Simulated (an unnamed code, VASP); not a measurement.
One calculation of NaH, two programs

POSCAR

```
NaH
1.0
    0.0000000000      2.3901901053      2.3901901053
    2.3901901053      0.0000000000      2.3901901053
    2.3901901053      2.3901901053      0.0000000000
Na H
1 1
Direct
    0.0000000000      0.0000000000      0.0000000000
    0.5000000000      0.5000000000      0.5000000000
```

Contents of INCAR.step1:

```
  PREC = Accurate
  ENCUT = 520
  EDIFF = 1E-5
  ISMEAR = -1
  SIGMA = 0.05
  LREAL = False
  LASPH = True
  NELM = 80
  ALGO = Normal
  ISIF = 2
  LWAVE = True
  LCHARG = False
  NBANDS = 11
  GGA = PE
```

The input INCAR.step2:

```
  PREC = Accurate
  ENCUT = 520
  EDIFF = 1E-6
  ISMEAR = -1
  SIGMA = 0.05
  LREAL = False
  LASPH = True
  NELM = 80
  ALGO = Normal
  ISIF = 2
  LWAVE = False
  LCHARG = False
  GGA = PE
  LHFCALC = True
  AEXX = 0.25
  PRECFOCK = Normal
  NBANDS = 11
  ISTART = 1
```

Contents of KPOINTS:

```
regular mesh
0
Gamma
  6 6 6
```

input

```
crystal:
  lattice:
    - [0.0, 2.3901901053, 2.3901901053]
    - [2.3901901053, 0.0, 2.3901901053]
    - [2.3901901053, 2.3901901053, 0.0]
  atoms:
    - { symbol: Na, position: [0.0, 0.0, 0.0] }
    - { symbol: H, position: [0.5, 0.5, 0.5] }
hamiltonian:
  xc: pbe0
  pseudopotentials: { kind: paw }
kpoints:
  mp_grid: { grid: [6, 6, 6] }
scf:
  occupations: { method: fermi_dirac, width: 0.05 }
output:
  forces: true
  stress: true
  eigenvalues: true
```

Alike in both runs: task single point; functional PBE0; k mesh 6 × 6 × 6; occupations fermi-dirac, width 0.05 eV; no spin polarisation.

|  | VASP | unnamed code |
| --- | --- | --- |
| version | VASP 6.6.1 | unnamed code |
| potentials or method | VASP PAW PBE potentials, release 64 (Na_pv, H) | unnamed-code PAW |
| plane-wave cutoff (eV) | 520 | 420 |
| valence electrons in the cell | 8 | 10 |

```csv
,VASP,unnamed code,unnamed code less VASP
gap on the k mesh at the Fermi level (eV),5.65,5.64,-0.008
least direct gap on the mesh (eV),6.58,6.58,-0.010
pressure (GPa),0.4,0.4,+0.01
```

VASP's potentials hold 8 valence electrons a cell and the unnamed code's 10, so a difference there can come from the potentials and not from the codes.

Time and hardware:

|  | VASP | unnamed code |
| --- | --- | --- |
| wall time | not given | 6.9 s |
| run on | 1 core | 2 threads |
| processor | Intel Xeon Platinum 8175M (Skylake/Cascade Lake) | AMD EPYC 7R13 (Zen 3) |
| GPUs | none | 1 NVIDIA H100 GPU |
| launch command | `mpirun -np 1 vasp_std > vasp.out` | not recorded |

Each run was timed once on a host shared with other jobs, which can slow it. A time includes anything else that the run computed. The unnamed code was a development build.
